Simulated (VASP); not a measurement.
# InP in VASP: notebook

The runs below take InP through single point, with PBE.

Program: VASP 6.6.1. These are calculated values, not measurements. Logs are shortened: lines on timing, memory, paths and dates and some standing lists are left out, and cuts for length are marked.

**1. The cell of the first run**

The cell holds a slab with vacuum, 2 atoms: a = 4.366 Å, b = 4.366 Å, c = 28.000 Å, α = 90.00°, β = 90.00°, γ = 120.00°.

**2. Single point, PBE**

INCAR

```
SYSTEM = InP
PREC     = Accurate       ! precision mode
ENCUT    = 400            ! plane-wave cutoff, eV
EDIFF    = 1E-6           ! SCF threshold, eV
ISMEAR   = 0              ! smearing method
SIGMA    = 0.02           ! smearing width, eV
LREAL    = .FALSE.        ! projectors in reciprocal space
LASPH    = .TRUE.         ! aspherical terms in the spheres
NELM     = 120            ! most SCF steps
ALGO     = Normal         ! electronic algorithm
ISIF     = 2              ! what is computed and relaxed
LWAVE    = .FALSE.        ! write WAVECAR
LCHARG   = .TRUE.         ! write CHGCAR
LDIPOL   = .TRUE.       
IDIPOL   = 3            
DIPOL    = 0.5 0.5 0.500
GGA      = PE             ! functional
LELF     = .TRUE.         ! ELF
LVHAR    = .TRUE.       
LVACPOTAV= .TRUE.       
NBANDS   = 16             ! bands
GGA_COMPAT= .FALSE.      
NELMDL   = -8
```

KPOINTS

```
regular mesh
0
G
  9 9 1
  0 0 0
```

POSCAR

```
InP
1.0
    4.3660000000      0.0000000000      0.0000000000
   -2.1830000000      3.7810669129      0.0000000000
    0.0000000000      0.0000000000     28.0000000000
In P
1 1
Direct
    0.3333333333      0.6666666667      0.5000000000
    0.6666666667      0.3333333333      0.5000000000
```

Potentials or basis: VASP PAW PBE potentials, release 64 (In_d, P).

Launch:

```
> cat potpaw_PBE.64/In_d/POTCAR potpaw_PBE.64/P/POTCAR > POTCAR
> mpirun -np 1 vasp_std > vasp.out
```

OUTCAR:

```text
SYSTEM = InP
   PREC = Accurate
   ENCUT = 400
   EDIFF = 1E-6
   ISMEAR = 0
   LREAL = .FALSE.
   LASPH = .TRUE.
   NELM = 120
   ISIF = 2
   GGA = PE
   NELMDL = -8

 ion  position               nearest neighbor table
   1  0.333  0.667  0.500-   2 2.52   2 2.52   2 2.52
   2  0.667  0.333  0.500-   1 2.52   1 2.52   1 2.52

  LATTYP: Found a hexagonal cell.
 ALAT       =     4.3660000000
 C/A-ratio  =     6.4131928539

  Lattice vectors:

 A1 = (   4.3660000000,   0.0000000000,   0.0000000000)
 A2 = (  -2.1830000000,   3.7810669129,   0.0000000000)
 A3 = (   0.0000000000,   0.0000000000,  28.0000000000)

Analysis of symmetry for initial positions (statically):
=====================================================================
 Subroutine PRICEL returns:
 Original cell was already a primitive cell.

 Routine SETGRP: Setting up the symmetry group for a
 hexagonal supercell.

 Subroutine GETGRP returns: Found 12 space group operations
 (whereof 12 operations were pure point group operations)
 out of a pool of 24 trial point group operations.

The static configuration has the point symmetry D_3h.

Analysis of symmetry for dynamics (positions and initial velocities):
=====================================================================
 Subroutine PRICEL returns:
 Original cell was already a primitive cell.

 Routine SETGRP: Setting up the symmetry group for a
 hexagonal supercell.

 Subroutine GETGRP returns: Found 12 space group operations
 (whereof 12 operations were pure point group operations)
 out of a pool of 24 trial point group operations.

The dynamic configuration has the point symmetry D_3h.

 Subroutine INISYM returns: Found 12 space group operations
 (whereof 12 operations are pure point group operations),
 and found     1 'primitive' translations

----------------------------------------------------------------------------------------

                                     Primitive cell

  volume of cell :     462.2279

  direct lattice vectors                    reciprocal lattice vectors
     4.366000000  0.000000000  0.000000000     0.229042602  0.132237808  0.000000000
    -2.183000000  3.781066913  0.000000000     0.000000000  0.264475616  0.000000000
     0.000000000  0.000000000 28.000000000     0.000000000  0.000000000  0.035714286

  length of vectors
     4.366000000  4.366000000 28.000000000     0.264475616  0.264475616  0.035714286

  position of ions in fractional coordinates (direct lattice)
     0.333333333  0.666666667  0.500000000
     0.666666667  0.333333333  0.500000000

  ion indices of the primitive-cell ions
   primitive index   ion index
                 1           1
                 2           2

----------------------------------------------------------------------------------------

 KPOINTS: regular mesh

Automatic generation of k-mesh.
 Grid dimensions read from file:
 generate k-points for:    9    9    1

 Generating k-lattice:

  Cartesian coordinates                     Fractional coordinates (reciprocal lattice)
     0.025449178  0.014693090  0.000000000     0.111111111  0.000000000  0.000000000
     0.000000000  0.029386180  0.000000000     0.000000000  0.111111111  0.000000000
     0.000000000  0.000000000  0.035714286     0.000000000  0.000000000  1.000000000

  Length of vectors
     0.029386180  0.029386180  0.035714286

  Shift w.r.t. Gamma in fractional coordinates (k-lattice)
     0.000000000  0.000000000  0.000000000

 Subroutine IBZKPT returns following result:
 ===========================================

 Found     12 irreducible k-points:

 Following reciprocal coordinates:
            Coordinates               Weight
  0.000000  0.000000  0.000000      1.000000
  0.111111  0.000000  0.000000      6.000000
  0.222222  0.000000  0.000000      6.000000
  0.333333  0.000000  0.000000      6.000000
  0.444444  0.000000  0.000000      6.000000
  0.111111  0.111111  0.000000      6.000000
  0.222222  0.111111  0.000000     12.000000
  0.333333  0.111111  0.000000     12.000000
  0.444444  0.111111  0.000000      6.000000
  0.222222  0.222222  0.000000      6.000000
  0.333333  0.222222  0.000000     12.000000
  0.333333  0.333333  0.000000      2.000000
   k-points           NKPTS =     12   k-points in BZ     NKDIM =     12   number of bands    NBANDS=     16
   number of dos      NEDOS =    301   number of ions     NIONS =      2
   total plane-waves  NPLWV = 150528
   dimension x,y,z NGX =    28 NGY =   28 NGZ =  192
   dimension x,y,z NGXF=    56 NGYF=   56 NGZF=  384
   ions per type =               1   1
   NGX,Y,Z   is equivalent  to a cutoff of  10.66, 10.66, 11.40 a.u.
   NGXF,Y,Z  is equivalent  to a cutoff of  21.32, 21.32, 22.80 a.u.
 SYSTEM =  InP
   PREC   = accura    normal or accurate (medium, high low for compatibility)
   ISTART =      0    job   : 0-new  1-cont  2-samecut
   ICHARG =      2    charge: 1-file 2-atom 10-const
   ISPIN  =      1    spin polarized calculation?
   LNONCOLLINEAR =      F non collinear calculations
   LSORBIT =      F    spin-orbit coupling
   LASPH  =      T    aspherical Exc in radial PAW
   ENCUT  =  400.0 eV  29.40 Ry    5.42 a.u.   7.12  7.12 45.66*2*pi/ulx,y,z
   NELM   =    120;   NELMIN=  2; NELMDL= -8     # of ELM steps
   EDIFF  = 0.1E-05   stopping-criterion for ELM
   LREAL  =      F    real-space projection
   EDIFFG = 0.1E-04   stopping-criterion for IOM
   NSW    =      0    number of steps for IOM
   IBRION =     -1    ionic relax: 0-MD 1-quasi-New 2-CG
   NFREE  =      0    steps in history (QN), initial steepest desc. (CG)
   ISIF   =      2    stress and relaxation
   ISYM   =      2    0-nonsym 1-usesym 2-fastsym
   POTIM  = 0.5000    time-step for ionic-motion
   TEBEG  =    0.0;   TEEND  =   0.0 temperature during run
   PSTRESS=    0.0 pullay stress
   NELECT =      18.0000    total number of electrons
   NUPDOWN=      -1.0000    fix difference up-down
   EMIN   =  10.00;   EMAX   =-10.00  energy-range for DOS
   EFERMI =   0.00;   METHOD = LEGACY
   ISMEAR =     0;   SIGMA  =   0.02  broadening in eV -4-tet -1-fermi 0-gaus
   EFERMI_NEDOS =   21; number of points for ismear=-14 and -15
   IALGO  =     38    algorithm
   IMIX   =      4    mixing-type and parameters
     AMIX     =   0.40;   BMIX     =  1.00
     AMIX_MAG =   1.60;   BMIX_MAG =  1.00
  volume/ion in A,a.u.               =     231.11      1559.63
  Fermi-wavevector in a.u.,A,eV,Ry     =   0.554899  1.048606  4.189403  0.307912
  Thomas-Fermi vector in A             =   1.588403
   LORBIT       =      0    0 simple, 1 ext, 2 COOP (PROOUT), +10 PAW based schemes
   GGA     = PE    functional components
   LHFCALC =     F    Hartree Fock is set to
   AEXX    =    0.0000 exact exchange contribution
   IVDW    =     0    specifies the selected vdW correction
   LEPSILON=     F    determine dielectric tensor
   LRPA    =     F    only Hartree local field effects (RPA)
 non-spin polarized calculation
 Gauss-broadening in eV      SIGMA  =   0.02
  energy-cutoff  :      400.00
  volume of cell :      462.23
 maximum number of plane-waves:      8463
   NGX = 15   NGY = 15   NGZ = 91

 number of electron      17.9999998 magnetization

 dipolmoment           0.000000      0.000000      0.000000 electrons x Angstroem

 Free energy of the ion-electron system (eV)
  ---------------------------------------------------
  ext. energy  EPLUGINS =         0.00000000
  ---------------------------------------------------
  free energy    TOTEN  =        -7.45336495 eV

  energy without entropy =       -7.45308634  energy(sigma->0) =       -7.45322564

 E-fermi :  -3.9817     XC(G=0):  -1.5005

 val. band max:       -3.9817050213   @ k =   0.3333   0.3333   0.0000
 cond. band min:      -3.0242170761   @ k =   0.1111   0.0000   0.0000
 fundamental gap:      0.9574879452
 Fermi energy:        -3.9817050213

 k-point     1 :       0.0000    0.0000    0.0000
  band No.  band energies     occupation
      1     -18.4244      2.00000
      2     -18.2744      2.00000
      3     -18.2744      2.00000
      4     -18.2132      2.00000
      5     -18.2132      2.00000
      6     -14.0667      2.00000
[... 8 lines left out ...]
     15       1.1594      0.00000
     16       1.3738      0.00000

 k-point     2 :       0.1111    0.0000    0.0000
  band No.  band energies     occupation
      1     -18.4183      2.00000
      2     -18.2774      2.00000
      3     -18.2672      2.00000
      4     -18.2155      2.00000
      5     -18.2137      2.00000
      6     -13.9775      2.00000
[... 8 lines left out ...]
     15       1.2901      0.00000
     16       1.4039      0.00000

 k-point     3 :       0.2222    0.0000    0.0000
  band No.  band energies     occupation
      1     -18.4044      2.00000
      2     -18.2836      2.00000
      3     -18.2490      2.00000
      4     -18.2212      2.00000
      5     -18.2149      2.00000
      6     -13.7224      2.00000
[... 8 lines left out ...]
     15       1.6824      0.00000
     16       1.8399      0.00000

 k-point     4 :       0.3333    0.0000    0.0000
  band No.  band energies     occupation
      1     -18.3925      2.00000
      2     -18.2874      2.00000
      3     -18.2281      2.00000
      4     -18.2277      2.00000
      5     -18.2163      2.00000
      6     -13.3579      2.00000
[... 8 lines left out ...]
     15       2.3462      0.00000
     16       2.7469      0.00000
[... 96 lines left out ...]
 k-point    10 :       0.2222    0.2222    0.0000
  band No.  band energies     occupation
      1     -18.3754      2.00000
      2     -18.2973      2.00000
      3     -18.2284      2.00000
      4     -18.2236      2.00000
      5     -18.2191      2.00000
      6     -13.1664      2.00000
[... 8 lines left out ...]
     15       2.7134      0.00000
     16       2.8253      0.00000

 k-point    11 :       0.3333    0.2222    0.0000
  band No.  band energies     occupation
      1     -18.3603      2.00000
      2     -18.3043      2.00000
      3     -18.2303      2.00000
      4     -18.2212      2.00000
      5     -18.2181      2.00000
      6     -12.9002      2.00000
[... 8 lines left out ...]
     15       3.4749      0.00000
     16       3.5789      0.00000

 k-point    12 :       0.3333    0.3333    0.0000
  band No.  band energies     occupation
      1     -18.3419      2.00000
      2     -18.3179      2.00000
      3     -18.2296      2.00000
      4     -18.2232      2.00000
      5     -18.2188      2.00000
      6     -12.7981      2.00000
[... 8 lines left out ...]
     15       3.2184      0.00000
     16       3.7627      0.00000

------------------------ aborting loop because EDIFF is reached ----------------------------------------

 vacuum level on the upper side and lower side of the slab       (xc-potential included)        -0.132        -0.132

  FORCE on cell =-STRESS in cart. coord.  units (eV):
  Direction    XX          YY          ZZ          XY          YZ          ZX
  --------------------------------------------------------------------------------------
  -------------------------------------------------------------------------------------
  Total       -1.6309921     -1.6309921     -0.0184061     -0.0000000     -0.0000000     -0.0000000
  in kB       -5.6533556     -5.6533556     -0.0637993     -0.0000000     -0.0000000     -0.0000000
  external PRESSURE =      -3.7901702 kB  Pullay stress =       0.0000000 kB

 VOLUME and BASIS-vectors are now :
 -----------------------------------------------------------------------------
  energy-cutoff  :      400.00
  volume of cell :      462.23
      direct lattice vectors                 reciprocal lattice vectors
     4.366000000  0.000000000  0.000000000     0.229042602  0.132237808  0.000000000
    -2.183000000  3.781066913  0.000000000     0.000000000  0.264475616  0.000000000
     0.000000000  0.000000000 28.000000000     0.000000000  0.000000000  0.035714286

 POSITION                                       TOTAL-FORCE (eV/Angst)
 -----------------------------------------------------------------------------------
     -0.00000      2.52071     14.00000        -0.000000      0.000000      0.000000
      2.18300      1.26036     14.00000         0.000000     -0.000000      0.000000
 -----------------------------------------------------------------------------------
    total drift:                               -0.000000      0.000000     -0.000000

  FREE ENERGIE OF THE ION-ELECTRON SYSTEM (eV)
  ---------------------------------------------------
  free  energy   TOTEN  =        -7.4533649479 eV

  energy  without entropy=       -7.4530863358  energy(sigma->0) =       -7.45322564

 vacuum level on the upper side and lower side of the slab         1.114         1.114
```

Wall time 3 min (1 thread of Intel Xeon (Emerald Rapids), shared host); peak memory 0.39 GiB.

Results:

```yaml
Free_energy: -7.4534 eV
Band_gap_on_the_k_mesh: zero (bands 9 and 10 overlap by 0.14 eV)
Work_function_of_the_upper_face: 5.10 eV
Work_function_of_the_lower_face: 5.10 eV
```

Caveat: spin-orbit coupling is left out, which moves the levels of the heavy elements.

**3. Single point, PBE**

This run uses another cell than the first one.

INCAR

```
ALGO = Normal
DIPOL = 0.5 0.5 0.500
EDIFF = 1E-6
ENCUT = 400
GGA = PE
GGA_COMPAT = False
IDIPOL = 3
ISIF = 2
ISMEAR = 0
LASPH = True
LCHARG = True
LDIPOL = True
LELF = True
LREAL = False
LVACPOTAV = True
LVHAR = True
LWAVE = False
NBANDS = 16
NELM = 120
NELMDL = -8
PREC = Accurate
SIGMA = 0.02
```

KPOINTS

```
k-points
0
Gamma
  9 9 1
```

POSCAR

```
InP
1.0
    3.9590000000      0.0000000000      0.0000000000
   -1.9795000000      3.4285945736      0.0000000000
    0.0000000000      0.0000000000     28.0000000000
In P
1 1
Direct
    0.3333333333      0.6666666667      0.5000000000
    0.6666666667      0.3333333333      0.5000000000
```

Potentials or basis: VASP PAW PBE potentials, release 64 (In_d, P).

Launch:

```
> cat potpaw_PBE.64/In_d/POTCAR potpaw_PBE.64/P/POTCAR > POTCAR
> mpirun -np 1 vasp_std > vasp.out
```

OUTCAR:

```text
EDIFF = 1E-6
   ENCUT = 400
   GGA = PE
   ISIF = 2
   ISMEAR = 0
   LASPH = True
   LREAL = False
   NELM = 120
   NELMDL = -8
   PREC = Accurate

 ion  position               nearest neighbor table
   1  0.333  0.667  0.500-   2 2.29   2 2.29   2 2.29
   2  0.667  0.333  0.500-   1 2.29   1 2.29   1 2.29

  LATTYP: Found a hexagonal cell.
 ALAT       =     3.9590000000
 C/A-ratio  =     7.0724930538

  Lattice vectors:

 A1 = (   3.9590000000,   0.0000000000,   0.0000000000)
 A2 = (  -1.9795000000,   3.4285945736,   0.0000000000)
 A3 = (   0.0000000000,   0.0000000000,  28.0000000000)

Analysis of symmetry for initial positions (statically):
=====================================================================
 Subroutine PRICEL returns:
 Original cell was already a primitive cell.

 Routine SETGRP: Setting up the symmetry group for a
 hexagonal supercell.

 Subroutine GETGRP returns: Found 12 space group operations
 (whereof 12 operations were pure point group operations)
 out of a pool of 24 trial point group operations.

The static configuration has the point symmetry D_3h.
[... 150 lines left out ...]

 E-fermi :  -3.6038     XC(G=0):  -1.6118

 val. band max:       -3.7577280894   @ k =   0.3333   0.3333   0.0000
 cond. band min:      -1.7874654509   @ k =   0.0000   0.0000   0.0000
 fundamental gap:      1.9702626384
 Fermi energy:        -3.6037577474

 k-point     1 :       0.0000    0.0000    0.0000
  band No.  band energies     occupation
      1     -18.3521      2.00000
      2     -18.1506      2.00000
      3     -18.1506      2.00000
      4     -17.8313      2.00000
      5     -17.8313      2.00000
      6     -14.5955      2.00000
[... 205 lines left out ...]
      3     -18.0044      2.00000
      4     -17.8826      2.00000
      5     -17.8626      2.00000
      6     -12.5852      2.00000
[... 8 lines left out ...]
     15       4.7616      0.00000
     16       5.2600      0.00000

------------------------ aborting loop because EDIFF is reached ----------------------------------------

  FORCE on cell =-STRESS in cart. coord.  units (eV):
  Direction    XX          YY          ZZ          XY          YZ          ZX
  --------------------------------------------------------------------------------------
  -------------------------------------------------------------------------------------
  Total        7.7574307      7.7574307     -0.0168384      0.0000000      0.0000000      0.0000000
  in kB       32.7015863     32.7015863     -0.0709827      0.0000000      0.0000000      0.0000000
  external PRESSURE =      21.7773966 kB  Pullay stress =       0.0000000 kB

 VOLUME and BASIS-vectors are now :
 -----------------------------------------------------------------------------
  energy-cutoff  :      400.00
  volume of cell :      380.07
      direct lattice vectors                 reciprocal lattice vectors
     3.959000000  0.000000000  0.000000000     0.252589038  0.145832349  0.000000000
    -1.979500000  3.428594574  0.000000000     0.000000000  0.291664698  0.000000000
     0.000000000  0.000000000 28.000000000     0.000000000  0.000000000  0.035714286

 POSITION                                       TOTAL-FORCE (eV/Angst)
 -----------------------------------------------------------------------------------
     -0.00000      2.28573     14.00000         0.000000     -0.000000      0.000000
      1.97950      1.14286     14.00000        -0.000000      0.000000      0.000000
 -----------------------------------------------------------------------------------
    total drift:                               -0.000002      0.000001     -0.000000

  FREE ENERGIE OF THE ION-ELECTRON SYSTEM (eV)
  ---------------------------------------------------
  free  energy   TOTEN  =        -6.9823002795 eV

  energy  without entropy=       -6.9823002795  energy(sigma->0) =       -6.98230028

 vacuum level on the upper side and lower side of the slab         1.307         1.307
```

Wall time 1.8 min (1 thread of Intel Xeon 8481C, shared host); peak memory 0.39 GiB.

Results:

- Free energy: -6.9823 eV
- Band gap on the k mesh: 1.97 eV (least direct gap 2.12 eV)

Caveat: spin-orbit coupling is left out, which moves the levels of the heavy elements.

(Part 1 of 2 ends here.)

The gap in the log of VASP goes by the Fermi energy; the results here count the filled bands.